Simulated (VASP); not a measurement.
# Ir (Immm) in VASP: single point with LDA

Aim: the single point of Ir with LDA.

Program: VASP 6.6.1. These are calculated values, not measurements. Logs are shortened: lines on timing, memory, paths and dates and some standing lists are left out, and cuts for length are marked.

## 1. The cell of the first run

Symmetry: Immm, No. 71, orthorhombic system. The conventional cell has a = 2.691 Å, b = 2.739 Å, c = 3.839 Å, α = 90.00°, β = 90.00°, γ = 90.00°. Within 3.5 Å of Ir (site symmetry mmm) lie 12 Ir at 2.69 to 2.74 Å.

## 2. Single point, LDA (strain +0.0175 x Voigt [0, 0, 0, 0, 0, 1])

File INCAR:

```
SYSTEM = Ir
PREC = Accurate
ENCUT = 560
EDIFF = 1E-6
ISMEAR = 0
SIGMA = 0.15
LREAL = .FALSE.
LASPH = .TRUE.
NELM = 120
ALGO = Normal
ISIF = 2
LWAVE = .FALSE.
LCHARG = .FALSE.
NBANDS = 14
GGA_COMPAT = .FALSE.
```

File KPOINTS:

```
Automatic mesh
0
G
  22 22 22
  0 0 0
```

File POSCAR:

```
Ir
1.0
    0.0167973750      1.9197000000      1.9197000000
    1.9197000000      0.0167973750      1.9197000000
    1.9364973750      1.9364973750      0.0000000000
Ir
1
Direct
    0.0000000000      0.0000000000      0.0000000000
```

Potentials or basis: VASP PAW LDA potentials, release 64 (Ir_sv_GW).

The run is started by

```bash
cat potpaw_LDA.64/Ir_sv_GW/POTCAR > POTCAR
mpirun -np 1 vasp_std > vasp.out
```

OUTCAR:

```text
SYSTEM = Ir
   PREC = Accurate
   ENCUT = 560
   EDIFF = 1E-6
   ISMEAR = 0
   LREAL = .FALSE.
   LASPH = .TRUE.
   NELM = 120
   ISIF = 2

 ion  position               nearest neighbor table
   1  0.000  0.000  0.000-

  LATTYP: Found a body centered orthorhombic cell.
 ALAT       =     2.6911107002
 B/A-ratio  =     1.0176544767
 C/A-ratio  =     1.4266971625

  Lattice vectors:

 A1 = (   1.9197000000,   0.0167973750,  -1.9197000000)
 A2 = (  -1.9197000000,  -0.0167973750,  -1.9197000000)
 A3 = (   0.0167973750,   1.9197000000,   1.9197000000)

Analysis of symmetry for initial positions (statically):
=====================================================================
 Subroutine PRICEL returns:
 Original cell was already a primitive cell.

 Routine SETGRP: Setting up the symmetry group for a
 body centered orthorhombic supercell.

 Subroutine GETGRP returns: Found  8 space group operations
 (whereof  8 operations were pure point group operations)
 out of a pool of  8 trial point group operations.

The static configuration has the point symmetry D_2h.

Analysis of symmetry for dynamics (positions and initial velocities):
=====================================================================
 Subroutine PRICEL returns:
 Original cell was already a primitive cell.

 Routine SETGRP: Setting up the symmetry group for a
 body centered orthorhombic supercell.

 Subroutine GETGRP returns: Found  8 space group operations
 (whereof  8 operations were pure point group operations)
 out of a pool of  8 trial point group operations.

The dynamic configuration has the point symmetry D_2h.

 Subroutine INISYM returns: Found  8 space group operations
 (whereof  8 operations are pure point group operations),
 and found     1 'primitive' translations

----------------------------------------------------------------------------------------

                                     Primitive cell

  volume of cell :      14.1481

  direct lattice vectors                    reciprocal lattice vectors
     0.016797375  1.919700000  1.919700000    -0.262756482  0.262756482  0.260457363
     1.919700000  0.016797375  1.919700000     0.262756482 -0.262756482  0.260457363
     1.936497375  1.936497375  0.000000000     0.258198129  0.258198129 -0.260457363

  length of vectors
     2.714917739  2.714917739  2.738620851     0.453784063  0.453784063  0.448520441

  position of ions in fractional coordinates (direct lattice)
     0.000000000  0.000000000  0.000000000

  ion indices of the primitive-cell ions
   primitive index   ion index
                 1           1

----------------------------------------------------------------------------------------

 KPOINTS: Automatic mesh

Automatic generation of k-mesh.
 Grid dimensions read from file:
 generate k-points for:   22   22   22

 Generating k-lattice:

  Cartesian coordinates                     Fractional coordinates (reciprocal lattice)
    -0.011943476  0.011943476  0.011838971     0.045454545  0.000000000  0.000000000
     0.011943476 -0.011943476  0.011838971     0.000000000  0.045454545  0.000000000
     0.011736279  0.011736279 -0.011838971    -0.000000000 -0.000000000  0.045454545

  Length of vectors
     0.020626548  0.020626548  0.020387293

  Shift w.r.t. Gamma in fractional coordinates (k-lattice)
     0.000000000  0.000000000  0.000000000

 Subroutine IBZKPT returns following result:
 ===========================================

 Found   1530 irreducible k-points:

 Following reciprocal coordinates:
            Coordinates               Weight
  0.000000  0.000000  0.000000      1.000000
  0.045455 -0.000000  0.000000      4.000000
  0.090909 -0.000000  0.000000      4.000000
  0.136364 -0.000000  0.000000      4.000000
  0.181818 -0.000000  0.000000      4.000000
  0.227273  0.000000  0.000000      4.000000
[... 16 lines left out ...]
  0.500000  0.045455  0.000000      4.000000
 -0.454545  0.045455  0.000000      4.000000
 [... further k-points ...]
   k-points           NKPTS =   1530   k-points in BZ     NKDIM =   1530   number of bands    NBANDS=     14
   number of dos      NEDOS =    301   number of ions     NIONS =      1
   total plane-waves  NPLWV =  13824
   dimension x,y,z NGX =    24 NGY =   24 NGZ =   24
   dimension x,y,z NGXF=    48 NGYF=   48 NGZF=   48
   ions per type =               1
   NGX,Y,Z   is equivalent  to a cutoff of  14.70, 14.70, 14.57 a.u.
   NGXF,Y,Z  is equivalent  to a cutoff of  29.39, 29.39, 29.14 a.u.
 SYSTEM =  Ir
   PREC   = accura    normal or accurate (medium, high low for compatibility)
   ISTART =      0    job   : 0-new  1-cont  2-samecut
   ICHARG =      2    charge: 1-file 2-atom 10-const
   ISPIN  =      1    spin polarized calculation?
   LNONCOLLINEAR =      F non collinear calculations
   LSORBIT =      F    spin-orbit coupling
   LASPH  =      T    aspherical Exc in radial PAW
   ENCUT  =  560.0 eV  41.16 Ry    6.42 a.u.   5.24  5.24  5.28*2*pi/ulx,y,z
   NELM   =    120;   NELMIN=  2; NELMDL= -5     # of ELM steps
   EDIFF  = 0.1E-05   stopping-criterion for ELM
   LREAL  =      F    real-space projection
   EDIFFG = 0.1E-04   stopping-criterion for IOM
   NSW    =      0    number of steps for IOM
   IBRION =     -1    ionic relax: 0-MD 1-quasi-New 2-CG
   NFREE  =      0    steps in history (QN), initial steepest desc. (CG)
   ISIF   =      2    stress and relaxation
   ISYM   =      2    0-nonsym 1-usesym 2-fastsym
   POTIM  = 0.5000    time-step for ionic-motion
   TEBEG  =    0.0;   TEEND  =   0.0 temperature during run
   PSTRESS=    0.0 pullay stress
   NELECT =      17.0000    total number of electrons
   NUPDOWN=      -1.0000    fix difference up-down
   EMIN   =  10.00;   EMAX   =-10.00  energy-range for DOS
   EFERMI =   0.00;   METHOD = LEGACY
   ISMEAR =     0;   SIGMA  =   0.15  broadening in eV -4-tet -1-fermi 0-gaus
   EFERMI_NEDOS =   21; number of points for ismear=-14 and -15
   IALGO  =     38    algorithm
   IMIX   =      4    mixing-type and parameters
     AMIX     =   0.40;   BMIX     =  1.00
     AMIX_MAG =   1.60;   BMIX_MAG =  1.00
  volume/ion in A,a.u.               =      14.15        95.48
  Fermi-wavevector in a.u.,A,eV,Ry     =   1.740439  3.288953 41.213797  3.029129
  Thomas-Fermi vector in A             =   2.813088
   LORBIT       =      0    0 simple, 1 ext, 2 COOP (PROOUT), +10 PAW based schemes
   GGA     = CA    functional components
   LHFCALC =     F    Hartree Fock is set to
   AEXX    =    0.0000 exact exchange contribution
   IVDW    =     0    specifies the selected vdW correction
   LEPSILON=     F    determine dielectric tensor
   LRPA    =     F    only Hartree local field effects (RPA)
 non-spin polarized calculation
 Gauss-broadening in eV      SIGMA  =   0.15
  energy-cutoff  :      560.00
  volume of cell :       14.15
 maximum number of plane-waves:       444
 NGX is ok and might be reduce to    24

 number of electron      17.0000000 magnetization

 Free energy of the ion-electron system (eV)
  ---------------------------------------------------
  ext. energy  EPLUGINS =         0.00000000
  ---------------------------------------------------
  free energy    TOTEN  =       -10.89841437 eV

  energy without entropy =      -10.88611333  energy(sigma->0) =      -10.89226385

 E-fermi :  12.6268     XC(G=0): -14.7839

 val. band max:       12.6241922489   @ k =   0.3182   0.1364   0.0000
 cond. band min:      12.6273415824   @ k =   0.0909   0.0909   0.4545
 fundamental gap:      0.0031493334
 Fermi energy:        12.6267924566

 k-point     1 :       0.0000    0.0000    0.0000
  band No.  band energies     occupation
      1     -79.8868      2.00000
      2     -36.5567      2.00000
      3     -36.5498      2.00000
      4     -36.5423      2.00000
      5       1.5669      2.00000
      6       8.6116      2.00000
      7       8.7359      2.00000
      8       8.8852      2.00000
      9      11.4718      2.00000
     10      11.4742      2.00000
     11      26.3024      0.00000
     12      31.5086      0.00000
     13      31.7803      0.00000
     14      32.0523      0.00000

 k-point     2 :       0.0455   -0.0000    0.0000
  band No.  band energies     occupation
      1     -79.8856      2.00000
      2     -36.5629      2.00000
      3     -36.5593      2.00000
      4     -36.5491      2.00000
      5       1.6615      2.00000
      6       8.6531      2.00000
      7       8.7356      2.00000
      8       8.8770      2.00000
      9      11.4407      2.00000
     10      11.4439      2.00000
     11      26.4697      0.00000
     12      31.4717      0.00000
     13      31.6697      0.00000
     14      32.0518      0.00000

 k-point     3 :       0.0909   -0.0000    0.0000
  band No.  band energies     occupation
      1     -79.8819      2.00000
      2     -36.6131      2.00000
      3     -36.5662      2.00000
      4     -36.5573      2.00000
      5       1.9385      2.00000
      6       8.6280      2.00000
      7       8.7678      2.00000
      8       8.9653      2.00000
      9      11.3625      2.00000
     10      11.3674      2.00000
     11      26.9439      0.00000
     12      30.4633      0.00000
     13      32.1439      0.00000
     14      32.4903      0.00000
[... 324 lines left out ...]
 k-point    23 :       0.5000    0.0455    0.0000
  band No.  band energies     occupation
      1     -79.8169      2.00000
      2     -37.3551      2.00000
      3     -36.6818      2.00000
      4     -36.6739      2.00000
      5       4.6501      2.00000
      6       8.5922      2.00000
      7       8.6727      2.00000
      8      11.5897      2.00000
      9      13.5220      0.00000
     10      14.0787      0.00000
     11      20.0841      0.00000
     12      26.0841      0.00000
     13      31.4244      0.00000
     14      31.7297      0.00000

 k-point    24 :      -0.4545    0.0455    0.0000
  band No.  band energies     occupation
      1     -79.8174      2.00000
      2     -37.3511      2.00000
      3     -36.6838      2.00000
      4     -36.6700      2.00000
      5       4.6530      2.00000
      6       8.5907      2.00000
      7       8.6954      2.00000
      8      11.4881      2.00000
      9      13.3773      0.00000
     10      14.1307      0.00000
     11      20.2416      0.00000
     12      26.1220      0.00000
     13      31.5899      0.00000
     14      31.7189      0.00000

 [... further k-points ...]

------------------------ aborting loop because EDIFF is reached ----------------------------------------

  FORCE on cell =-STRESS in cart. coord.  units (eV):
  Direction    XX          YY          ZZ          XY          YZ          ZX
  --------------------------------------------------------------------------------------
  -------------------------------------------------------------------------------------
  Total       -0.7579408     -0.7579408     -0.7778933     -0.4136453      0.0000000      0.0000000
  in kB      -85.8319619    -85.8319619    -88.0914483    -46.8426867      0.0000000      0.0000000
  external PRESSURE =     -86.5851240 kB  Pullay stress =       0.0000000 kB

 VOLUME and BASIS-vectors are now :
 -----------------------------------------------------------------------------
  energy-cutoff  :      560.00
  volume of cell :       14.15
      direct lattice vectors                 reciprocal lattice vectors
     0.016797375  1.919700000  1.919700000    -0.262756482  0.262756482  0.260457363
     1.919700000  0.016797375  1.919700000     0.262756482 -0.262756482  0.260457363
     1.936497375  1.936497375  0.000000000     0.258198129  0.258198129 -0.260457363

 POSITION                                       TOTAL-FORCE (eV/Angst)
 -----------------------------------------------------------------------------------
      0.00000      0.00000      0.00000        -0.000000      0.000000      0.000000
 -----------------------------------------------------------------------------------
    total drift:                                0.000000      0.000000     -0.000000

  FREE ENERGIE OF THE ION-ELECTRON SYSTEM (eV)
  ---------------------------------------------------
  free  energy   TOTEN  =       -10.8984143727 eV

  energy  without entropy=      -10.8861133277  energy(sigma->0) =      -10.89226385
```

It took 4.1 min on 1 thread of Intel Xeon 6975P-C (Granite Rapids), shared host; peak memory 0.44 GiB.

What came out:

- Free energy: -10.8984 eV
- Pressure: -8.7 GPa
- Band gap on the k mesh: zero (an odd number of electrons rules out a gap without spin polarisation)

Levels at points of the mesh, in eV from the Fermi level:
```tsv
k point	band 6	band 7	band 8	band 9	band 10	band 11
(0.00, 0.00, 0.00)	-4.02	-3.89	-3.74	-1.15	-1.15	13.68
(0.50, 0.00, 0.00)	-4.11	-3.87	-0.59	0.89	1.03	7.45
(0.50, 0.50, 0.00)	-7.33	0.92	1.50	1.51	1.76	10.57
(0.00, 0.00, 0.50)	-4.07	-3.83	-0.76	0.83	0.98	7.18
(0.50, 0.00, 0.50)	-7.33	0.90	1.50	1.52	1.77	10.58
```

Caveat: the cell differs from its parent crystal (strain +0.0175 x Voigt [0, 0, 0, 0, 0, 1]); the cell stands under tension; spin-orbit coupling is left out, which moves the levels of the heavy elements.
